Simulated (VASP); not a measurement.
# BeS in VASP: notebook

Runs on BeS. Level: PBE. Tasks: relaxation of cell and atoms, single point.

Program: VASP 6.6.1. These are calculated values, not measurements. Logs are shortened: lines on timing, memory, paths and dates and some standing lists are left out, and cuts for length are marked.

## (1) The cell of the first run

The typed cell holds 4 atoms: a = 3.445 Å, b = 3.390 Å, c = 5.970 Å, α = 73.15°, β = 73.78°, γ = 60.07°.

## (2) Relaxation of cell and atoms, PBE

Contents of INCAR:

```
PREC = Accurate
ENCUT = 600
EDIFF = 1E-6
ISMEAR = 0
SIGMA = 0.1
LREAL = F
LASPH = T
NELM = 60
ALGO = Normal
ISIF = 3
LWAVE = F
LCHARG = F
GGA = PE
IBRION = 2
NSW = 80
EDIFFG = -0.025
```

Contents of KPOINTS:

```
Automatic mesh
0
Gamma
  6 6 6
```

Contents of POSCAR:

```
BeS
1.0
   -0.0067417008      2.4206358416      2.4508588667
    2.3865165416      2.4075814950      0.0063126458
   -2.4385996097      4.8609334122     -2.4637788948
Be S
2 2
Direct
    0.1239286566      0.1094056388      0.6270148235
    0.6239890482      0.6276682190      0.1374375917
    0.0124324178     -0.0043442962     -0.0018659304
    0.4896498774      0.5172704385      0.4874135152
```

Potentials or basis: VASP PAW PBE potentials, release 64 (Be, S).

Launch:

```
> cat potpaw_PBE.64/Be/POTCAR potpaw_PBE.64/S/POTCAR > POTCAR
> mpirun -np 1 vasp_std > vasp.out
```

OUTCAR:

```text
PREC = Accurate
   ENCUT = 600
   EDIFF = 1E-6
   ISMEAR = 0
   LREAL = F
   LASPH = T
   NELM = 60
   ISIF = 3
   GGA = PE
   IBRION = 2
   NSW = 80
   EDIFFG = -0.025

 ion  position               nearest neighbor table
   1  0.124  0.109  0.627-   4 2.04   3 2.09   4 2.16   4 2.17
   2  0.624  0.628  0.137-   4 1.97   3 2.11   3 2.12   3 2.15
   3  0.012  0.996  0.998-   1 2.09   2 2.11   2 2.12   2 2.15
   4  0.490  0.517  0.487-   2 1.97   1 2.04   1 2.16   1 2.17

  LATTYP: Found a triclinic cell.
 ALAT       =     3.3899778330
 B/A-ratio  =     1.0161540878
 C/A-ratio  =     1.7551621604
 COS(alpha) =     0.0040322215
 COS(beta)  =     0.2788350046
 COS(gamma) =     0.4990121633

  Lattice vectors:

 A1 = (   2.3865165416,   2.4075814950,   0.0063126458)
 A2 = (  -0.0067417008,   2.4206358416,   2.4508588667)
 A3 = (   4.8251161513,  -2.4533519172,   2.4700915406)

Analysis of symmetry for initial positions (statically):
=====================================================================
 Subroutine PRICEL returns:
 Original cell was already a primitive cell.

 Routine SETGRP: Setting up the symmetry group for a
 triclinic supercell.

 Subroutine GETGRP returns: Found  1 space group operations
 (whereof  1 operations were pure point group operations)
 out of a pool of  2 trial point group operations.

The static configuration has the point symmetry C_1 .

Analysis of symmetry for dynamics (positions and initial velocities):
=====================================================================
 Subroutine PRICEL returns:
 Original cell was already a primitive cell.

 Routine SETGRP: Setting up the symmetry group for a
 triclinic supercell.

 Subroutine GETGRP returns: Found  1 space group operations
 (whereof  1 operations were pure point group operations)
 out of a pool of  2 trial point group operations.

The dynamic configuration has the point symmetry C_1 .

 Subroutine INISYM returns: Found  1 space group operations
 (whereof  1 operations are pure point group operations),
 and found     1 'primitive' translations

----------------------------------------------------------------------------------------

                                     Primitive cell

  volume of cell :      57.0569

  direct lattice vectors                    reciprocal lattice vectors
    -0.006741701  2.420635842  2.450858867    -0.104499813  0.102782601  0.306217651
     2.386516542  2.407581495  0.006312646     0.313325434  0.105040321 -0.102883125
    -2.438599610  4.860933412 -2.463778895    -0.103149021  0.102512743 -0.101532333

  length of vectors
     3.444739832  3.389977833  5.970397653     0.339490388  0.346108703  0.177362335

  position of ions in fractional coordinates (direct lattice)
     0.123928657  0.109405639  0.627014823
     0.623989048  0.627668219  0.137437592
     0.012432418  0.995655704  0.998134070
     0.489649877  0.517270438  0.487413515

  ion indices of the primitive-cell ions
   primitive index   ion index
                 1           1
                 2           2
                 3           3
                 4           4

----------------------------------------------------------------------------------------

 KPOINTS: Automatic mesh

Automatic generation of k-mesh.
 Grid dimensions read from file:
 generate k-points for:    6    6    6

 Generating k-lattice:

  Cartesian coordinates                     Fractional coordinates (reciprocal lattice)
    -0.017416636  0.017130434  0.051036275     0.166666667 -0.000000000 -0.000000000
     0.052220906  0.017506720 -0.017147188     0.000000000  0.166666667  0.000000000
    -0.017191504  0.017085457 -0.016922056     0.000000000  0.000000000  0.166666667

  Length of vectors
     0.056581731  0.057684784  0.029560389

  Shift w.r.t. Gamma in fractional coordinates (k-lattice)
     0.000000000  0.000000000  0.000000000

 Subroutine IBZKPT returns following result:
 ===========================================

 Found    112 irreducible k-points:

 Following reciprocal coordinates:
            Coordinates               Weight
  0.000000  0.000000  0.000000      1.000000
  0.166667  0.000000  0.000000      2.000000
  0.333333  0.000000  0.000000      2.000000
  0.500000  0.000000  0.000000      1.000000
 -0.000000  0.166667 -0.000000      2.000000
  0.166667  0.166667  0.000000      2.000000
[... 16 lines left out ...]
  0.333333  0.000000  0.166667      2.000000
  0.500000  0.000000  0.166667      2.000000
 [... further k-points ...]
   k-points           NKPTS =    112   k-points in BZ     NKDIM =    112   number of bands    NBANDS=     12
   number of dos      NEDOS =    301   number of ions     NIONS =      4
   total plane-waves  NPLWV =  37632
   dimension x,y,z NGX =    28 NGY =   28 NGZ =   48
   dimension x,y,z NGXF=    56 NGYF=   56 NGZF=   96
   ions per type =               2   2
   NGX,Y,Z   is equivalent  to a cutoff of  13.51, 13.73, 13.37 a.u.
   NGXF,Y,Z  is equivalent  to a cutoff of  27.03, 27.46, 26.73 a.u.
 SYSTEM =  unknown system
   PREC   = accura    normal or accurate (medium, high low for compatibility)
   ISTART =      0    job   : 0-new  1-cont  2-samecut
   ICHARG =      2    charge: 1-file 2-atom 10-const
   ISPIN  =      1    spin polarized calculation?
   LNONCOLLINEAR =      F non collinear calculations
   LSORBIT =      F    spin-orbit coupling
   LASPH  =      T    aspherical Exc in radial PAW
   ENCUT  =  600.0 eV  44.10 Ry    6.64 a.u.   6.88  6.77 11.92*2*pi/ulx,y,z
   NELM   =     60;   NELMIN=  2; NELMDL= -5     # of ELM steps
   EDIFF  = 0.1E-05   stopping-criterion for ELM
   LREAL  =      F    real-space projection
   EDIFFG = -.3E-01   stopping-criterion for IOM
   NSW    =     80    number of steps for IOM
   IBRION =      2    ionic relax: 0-MD 1-quasi-New 2-CG
   NFREE  =      1    steps in history (QN), initial steepest desc. (CG)
   ISIF   =      3    stress and relaxation
   ISYM   =      2    0-nonsym 1-usesym 2-fastsym
   POTIM  = 0.5000    time-step for ionic-motion
   TEBEG  =    0.0;   TEEND  =   0.0 temperature during run
   PSTRESS=    0.0 pullay stress
   NELECT =      16.0000    total number of electrons
   NUPDOWN=      -1.0000    fix difference up-down
   EMIN   =  10.00;   EMAX   =-10.00  energy-range for DOS
   EFERMI =   0.00;   METHOD = LEGACY
   ISMEAR =     0;   SIGMA  =   0.10  broadening in eV -4-tet -1-fermi 0-gaus
   EFERMI_NEDOS =   21; number of points for ismear=-14 and -15
   IALGO  =     38    algorithm
   IMIX   =      4    mixing-type and parameters
     AMIX     =   0.40;   BMIX     =  1.00
     AMIX_MAG =   1.60;   BMIX_MAG =  1.00
  volume/ion in A,a.u.               =      14.26        96.26
  Fermi-wavevector in a.u.,A,eV,Ry     =   1.071549  2.024934 15.622452  1.148218
  Thomas-Fermi vector in A             =   2.207293
   LORBIT       =      0    0 simple, 1 ext, 2 COOP (PROOUT), +10 PAW based schemes
   GGA     = PE    functional components
   LHFCALC =     F    Hartree Fock is set to
   AEXX    =    0.0000 exact exchange contribution
   IVDW    =     0    specifies the selected vdW correction
   LEPSILON=     F    determine dielectric tensor
   LRPA    =     F    only Hartree local field effects (RPA)
 conjugate gradient relaxation of ions
 non-spin polarized calculation
 Gauss-broadening in eV      SIGMA  =   0.10
  energy-cutoff  :      600.00
  volume of cell :       57.06
 maximum number of plane-waves:      1919
   NGX = 13   NGY = 13   NGZ = 23

--------------------------------------- Ionic step        1  -------------------------------------------

 number of electron      16.0000000 magnetization

 Free energy of the ion-electron system (eV)
  ---------------------------------------------------
  ext. energy  EPLUGINS =         0.00000000
  ---------------------------------------------------
  free energy    TOTEN  =       -19.89277077 eV

  energy without entropy =      -19.89277077  energy(sigma->0) =      -19.89277077

------------------------ aborting loop because EDIFF is reached ----------------------------------------

  FORCE on cell =-STRESS in cart. coord.  units (eV):
  Direction    XX          YY          ZZ          XY          YZ          ZX
  --------------------------------------------------------------------------------------
  -------------------------------------------------------------------------------------
  Total        1.0898364      0.8626004      0.4473341     -0.0155467     -0.6718629      0.1692426
  in kB       30.6029894     24.2221215     12.5612985     -0.4365569    -18.8661445      4.7523909
  external PRESSURE =      22.4621365 kB  Pullay stress =       0.0000000 kB
[... 95 lines left out ...]
  FREE ENERGIE OF THE ION-ELECTRON SYSTEM (eV)
  ---------------------------------------------------
  free  energy   TOTEN  =       -20.0071318524 eV

  energy  without entropy=      -20.0071318524  energy(sigma->0) =      -20.00713185

[... ionic steps 4 to 9 ...]

--------------------------------------- Ionic step       10  -------------------------------------------

 number of electron      16.0000000 magnetization

------------------------ aborting loop because EDIFF is reached ----------------------------------------
[... 71 lines left out ...]
--------------------------------------- Ionic step       12  -------------------------------------------

 number of electron      16.0000000 magnetization

 Free energy of the ion-electron system (eV)
  ---------------------------------------------------
  ext. energy  EPLUGINS =         0.00000000
  ---------------------------------------------------
  free energy    TOTEN  =       -20.02464324 eV

  energy without entropy =      -20.02464324  energy(sigma->0) =      -20.02464324

 E-fermi :   4.4571     XC(G=0):  -9.6617

 val. band max:        4.0067826872   @ k =   0.0000   0.0000   0.0000
 cond. band min:       7.1501430141   @ k =   0.5000   0.0000   0.5000
 fundamental gap:      3.1433603269
 Fermi energy:         4.4570718143

 k-point     1 :       0.0000    0.0000    0.0000
  band No.  band energies     occupation
      1      -9.5769      2.00000
      2      -8.0108      2.00000
      3      -1.6762      2.00000
      4       2.9889      2.00000
      5       2.9963      2.00000
      6       4.0030      2.00000
      7       4.0053      2.00000
      8       4.0068      2.00000
      9       9.4220      0.00000
     10       9.6768      0.00000
     11       9.6807      0.00000
     12       9.6837      0.00000
[... 331 lines left out ...]
 k-point    24 :       0.5000    0.0000    0.1667
  band No.  band energies     occupation
      1      -7.9036      2.00000
      2      -7.6425      2.00000
      3      -1.2362      2.00000
      4      -0.6005      2.00000
      5       0.8696      2.00000
      6       1.7311      2.00000
      7       1.9091      2.00000
      8       2.4950      2.00000
      9       8.0980      0.00000
     10       9.4006      0.00000
     11      10.2227      0.00000
     12      11.3645      0.00000

 [... further k-points ...]
[... 5 lines left out ...]
  --------------------------------------------------------------------------------------
  -------------------------------------------------------------------------------------
  Total       -0.0077028      0.0040420      0.0137345      0.0100200     -0.0088964     -0.0061902
  in kB       -0.2127892      0.1116609      0.3794140      0.2768000     -0.2457623     -0.1710043
  external PRESSURE =       0.0927619 kB  Pullay stress =       0.0000000 kB
[... 19 lines left out ...]
  FREE ENERGIE OF THE ION-ELECTRON SYSTEM (eV)
  ---------------------------------------------------
  free  energy   TOTEN  =       -20.0246432352 eV

  energy  without entropy=      -20.0246432351  energy(sigma->0) =      -20.02464324

 reached required accuracy - stopping structural energy minimisation
```

It took 16 min on 1 thread of AMD EPYC 7R13, shared host; peak memory 0.22 GiB.

What came out:

```yaml
Free_energy: -20.0246 eV
Relaxed_volume: 14.50 Å³/atom
Relaxed_cell: a = 3.449 Å, b = 3.449 Å, c = 5.972 Å, α = 73.24°, β = 73.20°, γ = 60.00°
Space_group_after_relaxing_to_0.05_Å: F-43m (No. 216)
Energy_gained_by_relaxing: 33.0 meV/atom
Ionic_steps: 12
Pressure_after_relaxing: 0.0 GPa
Largest_force_after_relaxing: 0.009 eV/Å
Band_gap_on_the_k_mesh: 3.14 eV
```

Forces on the atoms (eV/Å):
```
Be   0.004 -0.001  0.001
Be   0.007  0.001 -0.003
S   -0.008 -0.001  0.002
S   -0.004  0.001  0.000
```

Step by step:
| step | energy change (eV) | largest force (eV/Å) | pressure (GPa) | volume (Å³) |
| --- | --- | --- | --- | --- |
| 1 | 0.0000 | 1.5241 | 2.25 | 57.06 |
| 2 | -0.1142 | 0.1527 | -1.08 | 58.72 |
| 3 | -0.1144 | 0.1565 | -0.98 | 58.65 |
| 4 | -0.1281 | 0.0699 | -0.05 | 58.03 |
| 5 | -0.1290 | 0.0778 | 0.27 | 57.84 |
| 6 | -0.1303 | 0.0477 | -0.02 | 58.01 |
| 7 | -0.1304 | 0.0433 | -0.16 | 58.10 |
| 8 | -0.1309 | 0.0359 | -0.05 | 58.03 |
| 9 | -0.1311 | 0.0572 | 0.09 | 57.95 |
| 10 | -0.1316 | 0.0262 | 0.04 | 57.98 |
| 11 | -0.1318 | 0.0275 | -0.03 | 58.02 |
| 12 | -0.1319 | 0.0085 | 0.01 | 58.00 |

Final structure:
```cif
data_structure
_symmetry_space_group_name_H-M 'P 1'
_symmetry_Int_Tables_number 1
_cell_length_a 3.4487
_cell_length_b 3.4489
_cell_length_c 5.9723
_cell_angle_alpha 73.239
_cell_angle_beta 73.204
_cell_angle_gamma 59.997
_cell_volume 58.00
loop_
_atom_site_label
_atom_site_type_symbol
_atom_site_fract_x
_atom_site_fract_y
_atom_site_fract_z
_atom_site_occupancy
Be1 Be 0.12497 0.12495 0.62501 1
Be2 Be 0.62513 0.62487 0.12499 1
S1 S 0.99995 0.00016 0.00000 1
S2 S 0.49994 0.50002 0.50000 1
```

A k mesh can miss the band edges.

## (3) Single point, PBE

Contents of INCAR:

```
SYSTEM = BeS
  PREC = Accurate
  ENCUT = 600
  EDIFF = 1E-6
  ISMEAR = 0
  SIGMA = 0.02
  LREAL = .False.
  LASPH = .True.
  NELM = 120
  ALGO = Normal
  ISIF = 2
  LWAVE = .False.
  LCHARG = .False.
  GGA = PE
  NBANDS = 11
  GGA_COMPAT = .False.
```

Contents of KPOINTS:

```
regular mesh
0
Gamma
  8 8 8
  0 0 0
```

Contents of POSCAR:

```
BeS
1.0
    0.0000000000      2.3627089405      2.3627089405
    2.3627089405      0.0000000000      2.3627089405
    2.3627089405      2.3627089405      0.0000000000
Be S
1 1
Direct
    0.7500000000      0.7500000000      0.7500000000
    0.0000000000      0.0000000000      0.0000000000
```

Potentials or basis: VASP PAW PBE potentials, release 64 (Be, S).

Launch:

```
> cat potpaw_PBE.64/Be/POTCAR potpaw_PBE.64/S/POTCAR > POTCAR
> mpirun -np 1 vasp_std > vasp.out
```

Run time: 9.4 s. Hardware: 1 thread of Intel Xeon Platinum 8259CL at 2.50GHz (Skylake/Cascade Lake), shared host; peak memory 0.15 GiB.

It converged, with:

- Free energy: -9.9340 eV
- Pressure: 10.5 GPa
- Band gap on the k mesh: 2.92 eV, indirect (least direct gap 5.62 eV)

Levels at points of the mesh, in eV from the valence-band top:
```tsv
k point	band 1	band 2	band 3	band 4	band 5	band 6	band 7	band 8
(0.00, 0.00, 0.00)	-14.24	0.00	0.00	0.00	5.62	5.62	5.62	6.57
(0.50, 0.00, 0.00)	-12.41	-6.31	-1.15	-1.15	5.76	6.53	6.53	11.56
(0.50, 0.50, 0.00)	-11.79	-5.43	-2.92	-2.92	2.92	4.83	13.42	13.42
```

## (4) Single point, PBE

Contents of INCAR:

```
  PREC = Accurate
  ENCUT = 600
  EDIFF = 1E-6
  ISMEAR = 0
  SIGMA = 0.01
  LREAL = False
  LASPH = True
  NELM = 120
  ALGO = Normal
  ISIF = 2
  LWAVE = False
  LCHARG = False
  GGA = PE
  NBANDS = 11
  GGA_COMPAT = False
```

Contents of KPOINTS:

```
regular mesh
0
Gamma
  8 8 8
```

Contents of POSCAR:

```
BeS
1.0
    0.0000000000      2.4381082226      2.4381082226
    2.4381082226      0.0000000000      2.4381082226
    2.4381082226      2.4381082226      0.0000000000
Be S
1 1
Direct
    0.7500000000      0.7500000000      0.7500000000
    0.0000000000      0.0000000000      0.0000000000
```

Launch:

```
> cat potpaw_PBE.64/Be/POTCAR potpaw_PBE.64/S/POTCAR > POTCAR
> mpirun -np 1 vasp_std > vasp.out
```

Run time: 9.7 s. Hardware: 1 thread of Intel Xeon Platinum 8259CL at 2.50GHz (Skylake/Cascade Lake), shared host; peak memory 0.15 GiB.

Results (log left out):

```
Free energy            : -10.0135 eV
Pressure               : 0.0 GPa
Band gap on the k mesh : 3.15 eV, indirect (least direct gap 5.68 eV)
```

Levels at points of the mesh, in eV from the valence-band top:
```csv
k point,band 1,band 2,band 3,band 4,band 5,band 6,band 7,band 8,band 9
"(0.00, 0.00, 0.00)",-13.58,0.00,0.00,0.00,5.68,5.68,5.68,5.75,12.78
"(0.50, 0.00, 0.00)",-12.02,-5.68,-1.01,-1.01,5.42,6.57,6.57,11.13,14.86
"(0.50, 0.50, 0.00)",-11.49,-4.94,-2.59,-2.59,3.15,4.93,12.65,12.65,15.35
```

A k mesh can miss the band edges. Expect the measured gap to be larger: semilocal functionals such as PBE lack the derivative discontinuity.

## (5) The runs side by side

```csv
task,cell,k mesh,smearing,gap on the mesh (eV),pressure (GPa)
relaxation of cell and atoms,"relaxed from a = 3.445, b = 3.390, c = 5.970 Å, angles 73.1, 73.8, 60.1°, 4 atoms",6 × 6 × 6,gaussian 0.1 eV,3.14,0.0
single point,"a = 3.341 Å, angles 60.0°, 2 atoms",8 × 8 × 8,gaussian 0.02 eV,2.92,10.5
single point,"a = 3.448 Å, angles 60.0°, 2 atoms",8 × 8 × 8,gaussian 0.01 eV,3.15,0.0
```

Alike in all rows: level PBE; potentials or basis VASP PAW PBE potentials, release 64 (Be, S); no spin polarisation; cutoff (eV) 600.

Absolute energies hang on the potentials; compare differences alone.
